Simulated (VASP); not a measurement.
# FeO (Fm-3m) in VASP: single point with PBE

Aim: the single point of FeO with PBE.

All numbers are computed with VASP 6.6.1; they aren't measurements. Logs are shortened: lines on timing, memory, paths and dates and some standing lists are left out, and cuts for length are marked.

## Step 1: The cell of the first run

Symmetry: Fm-3m, No. 225, cubic system. The conventional cell has a = 4.326 Å, b = 4.326 Å, c = 4.326 Å, α = 90.00°, β = 90.00°, γ = 90.00°. Fe (site symmetry m-3m) has 6 O at 2.16 Å within 2.9 Å. Within 2.9 Å of O (site symmetry m-3m) lie 6 Fe at 2.16 Å.

## Step 2: Single point, PBE, collinear spin

Contents of POSCAR:

```
FeO
1.0
    0.0000000000      2.1631058700      2.1631058700
    2.1631058700      0.0000000000      2.1631058700
    2.1631058700      2.1631058700      0.0000000000
Fe O
1 1
Direct
    0.0000000000      0.0000000000      0.0000000000
    0.5000000000      0.5000000000      0.5000000000
```

Contents of INCAR.step1:

```
ALGO = Normal ; EDIFF = 1E-6
ENCUT = 520 ; GGA = PE
GGA_COMPAT = F ; ISIF = 2
ISMEAR = -1 ; ISPIN = 2
LASPH = T ; LCHARG = T
LMAXMIX = 4 ; LORBIT = 11
LREAL = F ; LWAVE = F
MAGMOM = 0.09 0 ; NBANDS = 18
NEDOS = 2001 ; NELM = 200
PREC = Accurate ; SIGMA = 0.1
```

Contents of KPOINTS.step1:

```
k-points
0
Gamma
  9 9 9
```

Contents of INCAR.step2:

```
ALGO = Normal ; EDIFF = 1E-6
ENCUT = 520 ; GGA = PE
GGA_COMPAT = F ; ICHARG = 11
ISIF = 2 ; ISMEAR = -5
ISPIN = 2 ; LASPH = T
LCHARG = F ; LMAXMIX = 4
LORBIT = 11 ; LREAL = F
LWAVE = F ; MAGMOM = 0.09 0
NBANDS = 18 ; NEDOS = 1001
NELM = 200 ; PREC = Accurate
SIGMA = 0.1
```

Contents of KPOINTS.step2:

```
k-points
0
Gamma
  14 14 14
```

Potentials or basis: VASP PAW PBE potentials, release 64 (Fe, O).

The run is started by

```sh
$ cat potpaw_PBE.64/Fe/POTCAR potpaw_PBE.64/O/POTCAR > POTCAR
$ cp INCAR.step1 INCAR
$ cp KPOINTS.step1 KPOINTS
$ mpirun -np 1 vasp_std > vasp.out
$ cp INCAR.step2 INCAR
$ cp KPOINTS.step2 KPOINTS
$ mpirun -np 1 vasp_std > vasp.out
```

OUTCAR:

```text
EDIFF = 1E-6
   ENCUT = 520
   GGA = PE
   ICHARG = 11
   ISIF = 2
   ISMEAR = -5
   ISPIN = 2
   LASPH = T
   LORBIT = 11
   LREAL = F
   NELM = 200
   PREC = Accurate

 ion  position               nearest neighbor table
   1  0.000  0.000  0.000-   2 2.16   2 2.16   2 2.16   2 2.16   2 2.16   2 2.16
   2  0.500  0.500  0.500-   1 2.16   1 2.16   1 2.16   1 2.16   1 2.16   1 2.16

  LATTYP: Found a face centered cubic cell.
 ALAT       =     4.3262117400

  Lattice vectors:

 A1 = (   0.0000000000,   2.1631058700,   2.1631058700)
 A2 = (   2.1631058700,   0.0000000000,   2.1631058700)
 A3 = (   2.1631058700,   2.1631058700,   0.0000000000)

Analysis of symmetry for initial positions (statically):
=====================================================================
 Subroutine PRICEL returns:
 Original cell was already a primitive cell.

 Routine SETGRP: Setting up the symmetry group for a
 face centered cubic supercell.

 Subroutine GETGRP returns: Found 48 space group operations
 (whereof 48 operations were pure point group operations)
 out of a pool of 48 trial point group operations.

The static configuration has the point symmetry O_h .

Analysis of symmetry for dynamics (positions and initial velocities):
=====================================================================
 Subroutine PRICEL returns:
 Original cell was already a primitive cell.

 Routine SETGRP: Setting up the symmetry group for a
 face centered cubic supercell.

 Subroutine GETGRP returns: Found 48 space group operations
 (whereof 48 operations were pure point group operations)
 out of a pool of 48 trial point group operations.

The dynamic configuration has the point symmetry O_h .

Analysis of structural, dynamic, and magnetic symmetry:
=====================================================================
 Subroutine PRICEL returns:
 Original cell was already a primitive cell.

 Routine SETGRP: Setting up the symmetry group for a
 face centered cubic supercell.

 Subroutine GETGRP returns: Found 48 space group operations
 (whereof 48 operations were pure point group operations)
 out of a pool of 48 trial point group operations.

The overall configuration has the point symmetry O_h .

 Subroutine INISYM returns: Found 48 space group operations
 (whereof 48 operations are pure point group operations),
 and found     1 'primitive' translations

----------------------------------------------------------------------------------------

                                     Primitive cell

[... 108 lines left out ...]
   EFERMI_NEDOS =   21; number of points for ismear=-14 and -15
   IALGO  =     38    algorithm
   IMIX   =      4    mixing-type and parameters
     AMIX     =   0.40;   BMIX     =  1.00
     AMIX_MAG =   1.60;   BMIX_MAG =  1.00
  volume/ion in A,a.u.               =      10.12        68.30
  Fermi-wavevector in a.u.,A,eV,Ry     =   1.447759  2.735869 28.517911  2.096007
  Thomas-Fermi vector in A             =   2.565678
   LORBIT       =     11    0 simple, 1 ext, 2 COOP (PROOUT), +10 PAW based schemes
   GGA     = PE    functional components
   LHFCALC =     F    Hartree Fock is set to
   AEXX    =    0.0000 exact exchange contribution
   IVDW    =     0    specifies the selected vdW correction
   LEPSILON=     F    determine dielectric tensor
   LRPA    =     F    only Hartree local field effects (RPA)
 spin polarized calculation
 Fermi weights with tetrahedron method with Bloechl corrections
  energy-cutoff  :      520.00
  volume of cell :       20.24
 maximum number of plane-waves:       556

 number of electron      14.0000000 magnetization      -0.0002116

 Free energy of the ion-electron system (eV)
  ---------------------------------------------------
  ext. energy  EPLUGINS =         0.00000000
  ---------------------------------------------------
  free energy    TOTEN  =       -13.47878825 eV

  energy without entropy =      -13.47878825  energy(sigma->0) =      -13.47878825

 E-fermi :   5.3724     XC(G=0): -12.1612

 val. band max:        5.3737483768   @ k =  -0.4286   0.3571   0.0714
 cond. band min:       5.3664555489   @ k =  -0.2143   0.1429   0.0000
 fundamental gap:     -0.0072928279
 Fermi energy:         5.3724356684

 spin component 1

 k-point     1 :       0.0000    0.0000    0.0000
  band No.  band energies     occupation
      1     -14.9611      1.00000
      2       1.8262      1.00000
      3       1.8262      1.00000
      4       1.8262      1.00000
      5       4.1277      1.00000
      6       4.1279      1.00000
[... 493 lines left out ...]
     17      33.0515      0.00000
     18      33.9052      0.00000

 [... further k-points ...]

 spin component 2

 k-point     1 :       0.0000    0.0000    0.0000
  band No.  band energies     occupation
      1     -14.9612      1.00000
      2       1.8261      1.00000
      3       1.8261      1.00000
      4       1.8261      1.00000
      5       4.1273      1.00000
      6       4.1274      1.00000
[... 493 lines left out ...]
     17      33.0513      0.00000
     18      33.9175      0.00000

 [... further k-points ...]
[... 5 lines left out ...]
  --------------------------------------------------------------------------------------
  -------------------------------------------------------------------------------------
  Total       -3.6398580     -3.6398580     -3.6398580      0.0000000      0.0000000      0.0000000
  in kB     -288.0923316   -288.0923316   -288.0923316      0.0000000      0.0000000      0.0000000
  external PRESSURE =    -288.0923316 kB  Pullay stress =       0.0000000 kB

 VOLUME and BASIS-vectors are now :
 -----------------------------------------------------------------------------
  energy-cutoff  :      520.00
  volume of cell :       20.24
      direct lattice vectors                 reciprocal lattice vectors
     0.000000000  2.163105870  2.163105870    -0.231149112  0.231149112  0.231149112
     2.163105870  0.000000000  2.163105870     0.231149112 -0.231149112  0.231149112
     2.163105870  2.163105870  0.000000000     0.231149112  0.231149112 -0.231149112

 POSITION                                       TOTAL-FORCE (eV/Angst)
 -----------------------------------------------------------------------------------
      0.00000      0.00000      0.00000        -0.000000      0.000000      0.000000
      2.16311      2.16311      2.16311         0.000000      0.000000      0.000000
 -----------------------------------------------------------------------------------
    total drift:                                0.000000     -0.000000     -0.000000

  FREE ENERGIE OF THE ION-ELECTRON SYSTEM (eV)
  ---------------------------------------------------
  free  energy   TOTEN  =       -13.4787882517 eV

  energy  without entropy=      -13.4787882517  energy(sigma->0) =      -13.47878825

 total charge

# of ion       s       p       d       tot
------------------------------------------
    1        0.254   0.310   6.277   6.841
    2        1.549   3.368   0.000   4.917
--------------------------------------------------
tot          1.803   3.678   6.277  11.757

 magnetization (x)

# of ion       s       p       d       tot
------------------------------------------
    1        0.000   0.000  -0.002  -0.002
    2        0.000  -0.000   0.000  -0.000
--------------------------------------------------
tot          0.000  -0.000  -0.002  -0.003
```

OUTCAR.step1:

```text
EDIFF = 1E-6
   ENCUT = 520
   GGA = PE
   ISIF = 2
   ISMEAR = -1
   ISPIN = 2
   LASPH = T
   LORBIT = 11
   LREAL = F
[... 1257 lines left out ...]

  energy  without entropy=      -13.3988866831  energy(sigma->0) =      -13.49871192

 total charge

# of ion       s       p       d       tot
------------------------------------------
    1        0.255   0.311   6.276   6.841
    2        1.553   3.364   0.000   4.917
--------------------------------------------------
tot          1.808   3.675   6.276  11.758

 magnetization (x)

# of ion       s       p       d       tot
------------------------------------------
    1        0.000   0.000  -0.001  -0.001
    2        0.000  -0.000   0.000  -0.000
--------------------------------------------------
tot          0.000  -0.000  -0.001  -0.001
```

Wall time 2.1 min (1 thread of Intel Xeon 8481C, shared host); peak memory 0.19 GiB.

What came out:

```
Net moment                                            : 0.00 μB per cell
Valence electrons inside the program's atomic spheres : Fe 6.84; O 4.92
```

Levels at points of the mesh, in eV from the Fermi level:
Spin up:
| k point | band 4 | band 5 | band 6 | band 7 | band 8 | band 9 | band 10 | band 11 |
| --- | --- | --- | --- | --- | --- | --- | --- | --- |
| (0.00, 0.00, 0.00) | -3.55 | -1.24 | -1.24 | -1.24 | -0.77 | -0.77 | 0.97 | 16.21 |
| (0.50, 0.00, 0.00) | -5.44 | -0.29 | -0.29 | -0.05 | 1.71 | 1.71 | 4.97 | 9.26 |
| (0.50, 0.50, 0.00) | -4.60 | -2.38 | -0.32 | 0.03 | 0.03 | 0.06 | 6.58 | 9.31 |
Spin down:
```csv
k point,band 5,band 6,band 7,band 8,band 9,band 10
"(0.00, 0.00, 0.00)",-1.25,-1.25,-1.24,-0.77,-0.77,0.97
"(0.50, 0.00, 0.00)",-0.29,-0.29,-0.05,1.71,1.71,4.97
"(0.50, 0.50, 0.00)",-2.38,-0.32,0.03,0.03,0.06,6.58
```

Caveat: semilocal functionals often make such compounds metallic where correlation or magnetic order opens a gap, which also shifts bond lengths.
